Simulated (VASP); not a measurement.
# BAs in VASP: further runs

BAs is run at these levels: PBE; tasks: single point.

All numbers are computed with VASP 6.6.1; they aren't measurements. Logs are shortened: lines on timing, memory, paths and dates and some standing lists are left out, and cuts for length are marked.

## 1. The cell of the first run

The structure is cubic, space group F-43m (No. 216). The conventional cell has a = 4.784 Å, b = 4.784 Å, c = 4.784 Å, α = 90.00°, β = 90.00°, γ = 90.00°. B (site symmetry -43m) has 4 As at 2.07 Å within 2.7 Å. As (site symmetry -43m) has 4 B at 2.07 Å within 2.7 Å.

## 2. Single point, PBE

INCAR

```
SYSTEM = BAs
PREC = Accurate
ENCUT = 520
EDIFF = 1E-7
ISMEAR = 0
SIGMA = 0.01
LREAL = .False.
LASPH = .True.
NELM = 80
ALGO = Normal
ISIF = 2
LWAVE = .False.
LCHARG = .False.
GGA = PE
NBANDS = 11
```

KPOINTS

```
regular mesh
0
Gamma
  6 6 6
  0 0 0
```

POSCAR

```
BAs
1.0
    0.0000000000      2.3918676041      2.3918676041
    2.3918676041      0.0000000000      2.3918676041
    2.3918676041      2.3918676041      0.0000000000
B As
1 1
Direct
    0.0000000000      0.0000000000      0.0000000000
    0.2500000000      0.2500000000      0.2500000000
```

Potentials or basis: VASP PAW PBE potentials, release 64 (B, As).

On the command line:

```console
> cat potpaw_PBE.64/B/POTCAR potpaw_PBE.64/As/POTCAR > POTCAR
> mpirun -np 1 vasp_std > vasp.out
```

OUTCAR:

```text
SYSTEM = BAs
   PREC = Accurate
   ENCUT = 520
   EDIFF = 1E-7
   ISMEAR = 0
   LREAL = .False.
   LASPH = .True.
   NELM = 80
   ISIF = 2
   GGA = PE

 ion  position               nearest neighbor table
   1  0.000  0.000  0.000-   2 2.07   2 2.07   2 2.07   2 2.07
   2  0.250  0.250  0.250-   1 2.07   1 2.07   1 2.07   1 2.07

  LATTYP: Found a face centered cubic cell.
 ALAT       =     4.7837352082

  Lattice vectors:

 A1 = (   0.0000000000,   2.3918676041,   2.3918676041)
 A2 = (   2.3918676041,   0.0000000000,   2.3918676041)
 A3 = (   2.3918676041,   2.3918676041,   0.0000000000)

Analysis of symmetry for initial positions (statically):
=====================================================================
 Subroutine PRICEL returns:
 Original cell was already a primitive cell.

 Routine SETGRP: Setting up the symmetry group for a
 face centered cubic supercell.

 Subroutine GETGRP returns: Found 24 space group operations
 (whereof 24 operations were pure point group operations)
 out of a pool of 48 trial point group operations.

The static configuration has the point symmetry T_d .

Analysis of symmetry for dynamics (positions and initial velocities):
=====================================================================
 Subroutine PRICEL returns:
 Original cell was already a primitive cell.

 Routine SETGRP: Setting up the symmetry group for a
 face centered cubic supercell.

 Subroutine GETGRP returns: Found 24 space group operations
 (whereof 24 operations were pure point group operations)
 out of a pool of 48 trial point group operations.

The dynamic configuration has the point symmetry T_d .

 Subroutine INISYM returns: Found 24 space group operations
 (whereof 24 operations are pure point group operations),
 and found     1 'primitive' translations

----------------------------------------------------------------------------------------

                                     Primitive cell

  volume of cell :      27.3679

  direct lattice vectors                    reciprocal lattice vectors
     0.000000000  2.391867604  2.391867604    -0.209041671  0.209041671  0.209041671
     2.391867604  0.000000000  2.391867604     0.209041671 -0.209041671  0.209041671
     2.391867604  2.391867604  0.000000000     0.209041671  0.209041671 -0.209041671

  length of vectors
     3.382611605  3.382611605  3.382611605     0.362070795  0.362070795  0.362070795

[... 78 lines left out ...]
   ISYM   =      2    0-nonsym 1-usesym 2-fastsym
   POTIM  = 0.5000    time-step for ionic-motion
   TEBEG  =    0.0;   TEEND  =   0.0 temperature during run
   PSTRESS=    0.0 pullay stress
   NELECT =       8.0000    total number of electrons
   NUPDOWN=      -1.0000    fix difference up-down
   EMIN   =  10.00;   EMAX   =-10.00  energy-range for DOS
   EFERMI =   0.00;   METHOD = LEGACY
   ISMEAR =     0;   SIGMA  =   0.01  broadening in eV -4-tet -1-fermi 0-gaus
   EFERMI_NEDOS =   21; number of points for ismear=-14 and -15
   IALGO  =     38    algorithm
   IMIX   =      4    mixing-type and parameters
     AMIX     =   0.40;   BMIX     =  1.00
     AMIX_MAG =   1.60;   BMIX_MAG =  1.00
  volume/ion in A,a.u.               =      13.68        92.34
  Fermi-wavevector in a.u.,A,eV,Ry     =   1.086487  2.053162 16.061039  1.180453
  Thomas-Fermi vector in A             =   2.222624
   LORBIT       =      0    0 simple, 1 ext, 2 COOP (PROOUT), +10 PAW based schemes
   GGA     = PE    functional components
   LHFCALC =     F    Hartree Fock is set to
   AEXX    =    0.0000 exact exchange contribution
   IVDW    =     0    specifies the selected vdW correction
   LEPSILON=     F    determine dielectric tensor
   LRPA    =     F    only Hartree local field effects (RPA)
 non-spin polarized calculation
 Gauss-broadening in eV      SIGMA  =   0.01
  energy-cutoff  :      520.00
  volume of cell :       27.37
 maximum number of plane-waves:       754
 NGX is ok and might be reduce to    28
   NGX = 13   NGY = 13   NGZ = 13

 number of electron       8.0000000 magnetization

 Free energy of the ion-electron system (eV)
  ---------------------------------------------------
  ext. energy  EPLUGINS =         0.00000000
  ---------------------------------------------------
  free energy    TOTEN  =       -11.38994497 eV

  energy without entropy =      -11.38994497  energy(sigma->0) =      -11.38994497

 E-fermi :   6.1351     XC(G=0): -10.5627

 val. band max:        6.0857732791   @ k =   0.0000   0.0000   0.0000
 cond. band min:       7.3618552186   @ k =   0.3333   0.3333   0.0000
 fundamental gap:      1.2760819395
 Fermi energy:         6.1350795884

 k-point     1 :       0.0000    0.0000    0.0000
  band No.  band energies     occupation
      1      -9.2788      2.00000
      2       6.0858      2.00000
      3       6.0858      2.00000
      4       6.0858      2.00000
      5       9.3544      0.00000
      6       9.3544      0.00000
      7       9.3544      0.00000
      8      10.7193      0.00000
      9      15.6473      0.00000
     10      19.0152      0.00000
     11      19.0152      0.00000
[... 197 lines left out ...]
 k-point    16 :      -0.3333    0.5000    0.1667
  band No.  band energies     occupation
      1      -4.9935      2.00000
      2      -2.1020      2.00000
      3       0.9534      2.00000
      4       1.1485      2.00000
      5       9.8541      0.00000
      6      10.0645      0.00000
      7      14.7032      0.00000
      8      14.9487      0.00000
      9      18.3579      0.00000
     10      21.6916      0.00000
     11      21.8840      0.00000

------------------------ aborting loop because EDIFF is reached ----------------------------------------

  FORCE on cell =-STRESS in cart. coord.  units (eV):
  Direction    XX          YY          ZZ          XY          YZ          ZX
  --------------------------------------------------------------------------------------
  -------------------------------------------------------------------------------------
  Total        0.4876489      0.4876489      0.4876489     -0.0000000      0.0000000     -0.0000000
  in kB       28.5480464     28.5480464     28.5480464     -0.0000000      0.0000000     -0.0000000
  external PRESSURE =      28.5480464 kB  Pullay stress =       0.0000000 kB

 VOLUME and BASIS-vectors are now :
 -----------------------------------------------------------------------------
  energy-cutoff  :      520.00
  volume of cell :       27.37
      direct lattice vectors                 reciprocal lattice vectors
     0.000000000  2.391867604  2.391867604    -0.209041671  0.209041671  0.209041671
     2.391867604  0.000000000  2.391867604     0.209041671 -0.209041671  0.209041671
     2.391867604  2.391867604  0.000000000     0.209041671  0.209041671 -0.209041671

 POSITION                                       TOTAL-FORCE (eV/Angst)
 -----------------------------------------------------------------------------------
      0.00000      0.00000      0.00000         0.000000      0.000000      0.000000
      1.19593      1.19593      1.19593        -0.000000     -0.000000     -0.000000
 -----------------------------------------------------------------------------------
    total drift:                               -0.000000     -0.000000     -0.000000

  FREE ENERGIE OF THE ION-ELECTRON SYSTEM (eV)
  ---------------------------------------------------
  free  energy   TOTEN  =       -11.3899449716 eV

  energy  without entropy=      -11.3899449716  energy(sigma->0) =      -11.38994497
```

stdout:

```text
POSCAR found type information on POSCAR B As
 POSCAR found :  2 types and       2 ions
 scaLAPACK will be used
 LDA part: xc-table for (Slater+PW92), standard interpolation
 POSCAR, INCAR and KPOINTS ok, starting setup
 FFT: planning ... GRIDC
 FFT: planning ... GRID_SOFT
 FFT: planning ... GRID
 WAVECAR not read
 entering main loop
```

Run time: 7.2 s. Hardware: 1 thread of Intel Xeon 8259CL, shared host; peak memory 0.15 GiB.

What came out:

```
Free energy            : -11.3899 eV
Pressure               : 2.9 GPa
Band gap on the k mesh : 1.28 eV, indirect (least direct gap 3.27 eV)
```

Levels at points of the mesh, in eV from the valence-band top:
```
           k point  band 1  band 2  band 3  band 4  band 5  band 6  band 7  band 8  band 9
(0.00, 0.00, 0.00)  -15.36    0.00    0.00    0.00    3.27    3.27    3.27    4.63    9.56
(0.50, 0.00, 0.00)  -12.51   -8.76   -1.82   -1.82    2.67    4.77    4.77    8.86   12.68
(0.50, 0.50, 0.00)  -11.20   -8.51   -4.06   -4.06    1.43    1.44   11.33   11.33   12.83
```

## 3. Single point, PBE (epitaxial 111 strain -2.0%)

INCAR

```
  PREC = Accurate
  ENCUT = 520
  EDIFF = 1E-6
  ISMEAR = 0
  SIGMA = 0.01
  LREAL = False
  LASPH = True
  NELM = 100
  ALGO = Normal
  ISIF = 2
  LWAVE = False
  LCHARG = False
  GGA = PE
  NBANDS = 11
```

KPOINTS

```
Automatic mesh
0
Gamma
  6 6 6
```

POSCAR

```
BAs
1.0
    0.0389016854      2.3829319374      2.3829319374
    2.3829319374      0.0389016854      2.3829319374
    2.3829319374      2.3829319374      0.0389016854
B As
1 1
Direct
    0.0007143549      0.0007143549      0.0007143549
    0.2492856451      0.2492856451      0.2492856451
```

Potentials or basis: VASP PAW PBE potentials, release 64 (B, As).

On the command line:

```console
> cat potpaw_PBE.64/B/POTCAR potpaw_PBE.64/As/POTCAR > POTCAR
> mpirun -np 1 vasp_std > vasp.out
```

It took 11 s on 1 thread of Intel Xeon 8259CL, shared host; peak memory 0.16 GiB.

It converged, with:

* Free energy: -11.3455 eV
* Pressure: 8.5 GPa
* Largest force: 0.027 eV/Å
* Band gap on the k mesh: 1.15 eV, indirect (least direct gap 2.92 eV)

Forces on the atoms (eV/Å):
```
B    0.015  0.015  0.015
As  -0.015 -0.015 -0.015
```

Stress tensor (GPa, compression positive):
```
 8.48 -2.68 -2.68
-2.68  8.48 -2.68
-2.68 -2.68  8.48
```

Levels at points of the mesh, in eV from the valence-band top:
```
           k point  band 1  band 2  band 3  band 4  band 5  band 6  band 7  band 8
(0.00, 0.00, 0.00)  -15.77   -0.22    0.00    0.00    2.92    3.38    3.38    5.09
(0.50, 0.00, 0.00)  -12.72   -9.09   -2.05   -1.96    2.69    4.61    4.79    8.80
(0.50, 0.50, 0.00)  -11.41   -8.78   -4.41   -4.16    1.15    1.50   11.54   11.58
(0.50, 0.50, 0.50)  -12.96   -9.12   -1.78   -1.78    3.15    4.88    4.88    8.99
```

Caveat: the cell differs from its parent crystal (epitaxial 111 strain -2.0%). A k mesh can miss the band edges.
